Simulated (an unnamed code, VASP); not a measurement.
**One calculation of Ga4P4CO, two programs**

INCAR

```
SYSTEM = Ga4P4CO
PREC = Accurate
ENCUT = 520
EDIFF = 1E-6
ISMEAR = 0
SIGMA = 0.05
LREAL = .False.
LASPH = .True.
NELM = 120
ALGO = Normal
ISIF = 2
LWAVE = .False.
LCHARG = .False.
LDIPOL = .True.
IDIPOL = 3
DIPOL = 0.5 0.5 0.270
GGA = PE
IVDW = 12
NBANDS = 52
GGA_COMPAT = .False.
NELMDL = -8
```

File KPOINTS:

```
regular mesh
0
Gamma
  6 6 1
  0 0 0
```

Contents of POSCAR:

```
Ga4P4CO
1.0
    7.7624158061      0.0000000000      0.0000000000
   -3.8812079030      6.7224492828      0.0000000000
    0.0000000000      0.0000000000     18.3968054281
Ga P C O
4 4 1 1
Direct
    0.1666666667      0.3333333333      0.2389983112
    0.1666666667      0.8333333333      0.2389983112
    0.6666666667      0.3333333333      0.2389983112
    0.6666666667      0.8333333333      0.2389983112
    0.3333333333      0.1666666667      0.2174290540
    0.3333333333      0.6666666667      0.2174290540
    0.8333333333      0.1666666667      0.2174290540
    0.8333333333      0.6666666667      0.2174290540
    0.4576047378      0.5423952622      0.4346844597
    0.5423952622      0.4576047378      0.4346844597
```

Input for the unnamed code:

```yaml
crystal:
  lattice:
    - [7.7624158061, 0.0, 0.0]
    - [-3.881207903, 6.7224492828, 0.0]
    - [0.0, 0.0, 18.3968054281]
  atoms:
    - { symbol: Ga, position: [0.1666666667, 0.3333333333, 0.2389983112] }
    - { symbol: Ga, position: [0.1666666667, 0.8333333333, 0.2389983112] }
    - { symbol: Ga, position: [0.6666666667, 0.3333333333, 0.2389983112] }
    - { symbol: Ga, position: [0.6666666667, 0.8333333333, 0.2389983112] }
    - { symbol: P, position: [0.3333333333, 0.1666666667, 0.217429054] }
    - { symbol: P, position: [0.3333333333, 0.6666666667, 0.217429054] }
    - { symbol: P, position: [0.8333333333, 0.1666666667, 0.217429054] }
    - { symbol: P, position: [0.8333333333, 0.6666666667, 0.217429054] }
    - { symbol: C, position: [0.4576047378, 0.5423952622, 0.4346844597] }
    - { symbol: O, position: [0.5423952622, 0.4576047378, 0.4346844597] }
basis:
  ecutwfc: 420
kpoints:
  mp_grid: { grid: [6, 6, 1] }
hamiltonian:
  xc: pbe
  pseudopotentials: { kind: paw, paw: { folder: soft_1 } }
  dispersion: d3bj
scf:
  occupations: { method: gaussian, width: 0.05 }
output:
  forces: true
  eigenvalues: true
efield:
  axis: 3
  dipole_correction: true
  ramp_width: 0.04
```

Alike in both runs: task single point; functional PBE; dispersion D3(BJ); k mesh 6 × 6 × 1; occupations gaussian, width 0.05 eV; no spin polarisation.

|  | VASP | unnamed code |
| --- | --- | --- |
| version | VASP 6.6.1 | unnamed code |
| potentials or method | VASP PAW PBE potentials, release 64 (Ga_d, P, C, O), cutoff 520 eV | scalar-relativistic, plane waves, PAW |
| valence electrons in the cell | 82 | 82 |

VASP gave:

```
gap on the k mesh at the Fermi level (eV) : 1.77
least direct gap on the mesh (eV)         : 2.13
rms of the force components (eV/Å)        : 0.110
```

Problem. Which values does the unnamed code return?

Solution. gap on the k mesh at the Fermi level (eV): 1.76; least direct gap on the mesh (eV): 2.12; rms of the force components (eV/Å): 0.114.

Atom by atom the forces differ by 0.223 eV/Å (rms over components). One of these differences is far larger than is usual between the two programs; its cause wasn't traced.

Noted on VASP's run: the standard files for N, O and F lose accuracy on very short bonds.

Run times:

- unnamed code: 78 s of wall time on 1 thread of an Arm Neoverse V1, started by `dft run input.yaml --threads 1 --pin off --max-ram 3072MiB --backend cpu --events-out ev --progress --plain --runs-dir out`.

Each time is that of a single run on a shared host, so it is rough. A time includes anything else that the run computed. The unnamed code was a development build. These times show the scale of the cost.
